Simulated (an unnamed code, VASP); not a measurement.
**One calculation of In2PtSe2, two programs**

File INCAR:

```
  PREC = Accurate
  ENCUT = 600
  EDIFF = 1E-6
  ISMEAR = 0
  SIGMA = 0.1
  LREAL = F
  LASPH = T
  NELM = 100
  ALGO = Normal
  ISIF = 3
  LWAVE = F
  LCHARG = F
  GGA = PE
  IBRION = 2
  NSW = 90
  EDIFFG = -0.04
```

KPOINTS

```
regular mesh
0
Gamma
  6 6 6
```

POSCAR

```
In2PtSe2
1.0
   -1.8527648188      3.9993605087      4.3456611735
    1.8527648188     -3.9993605087      4.3456611735
    1.8527648188      3.9993605087     -4.3456611735
In Pt Se
2 1 2
Direct
    0.2032312756      0.2032312756      0.0000000000
    0.7967687244      0.7967687244      0.0000000000
    0.5000000000      0.0000000000      0.5000000000
    0.7140938739      0.5000000000      0.2140938739
    0.2859061261      0.5000000000      0.7859061261
```

Input for the unnamed code:

```yaml
crystal:
  lattice:
    - [-1.8527648188, 3.9993605087, 4.3456611735]
    - [1.8527648188, -3.9993605087, 4.3456611735]
    - [1.8527648188, 3.9993605087, -4.3456611735]
  atoms:
    - { symbol: In, position: [0.2032312756, 0.2032312756, 0.0] }
    - { symbol: In, position: [0.7967687244, 0.7967687244, 0.0] }
    - { symbol: Pt, position: [0.5, 0.0, 0.5] }
    - { symbol: Se, position: [0.7140938739, 0.5, 0.2140938739] }
    - { symbol: Se, position: [0.2859061261, 0.5, 0.7859061261] }
basis:
  ecutwfc: 420
kpoints:
  mp_grid: { grid: [6, 6, 6] }
hamiltonian:
  xc: pbe
scf:
  occupations: { method: gaussian, width: 0.1 }
  lower_state_search: "off"
output:
  forces: true
  stress: true
  eigenvalues: true
relax:
  adjacent_minimum: "off"
  f_tol: 0.04
  max_steps: 70
  cell: { stress_tol: 0.4 }
```

Alike in both runs: task relaxation of cell and atoms; functional PBE; k mesh 6 × 6 × 6; occupations gaussian, width 0.1 eV; no spin polarisation.

```csv
,VASP,unnamed code
version,VASP 6.6.1,unnamed code
potentials or method,"VASP PAW PBE potentials, release 64 (In_d, Pt, Se)","scalar-relativistic, plane waves, PAW"
plane-wave cutoff (eV),600,420
valence electrons in the cell,48,76
```

VASP gave:

* gap on the k mesh at the Fermi level, each at its own relaxed structure (eV): none
* relaxed volume (Å³/atom): 26.08
* relaxed length of the cell vector where the two differ most in proportion (Å): 6.218

Problem. Estimate the unnamed code's values.

Solution. gap on the k mesh at the Fermi level, each at its own relaxed structure (eV): none; relaxed volume (Å³/atom): 25.95; relaxed length of the cell vector where the two differ most in proportion (Å): 6.203.

A gap of «none» marks a metal or a gap that the smearing closes. VASP's potentials hold 48 valence electrons a cell and the unnamed code's 76, so a difference there can come from the potentials and not from the codes.

Spin-orbit coupling is off throughout.

Cost of the runs:

- unnamed code: 47 s of wall time on 1 thread of an Arm Neoverse V1, started by `dft run input.yaml --threads 1 --pin off --max-ram 2560MiB --backend cpu --events-out ev --progress --plain --runs-dir out`.

Each time is that of a single run on a host shared with other jobs, which can slow it. The unnamed code's time covers its whole relaxation, of 3 steps. The unnamed code was a development build. These times show the scale of the cost.
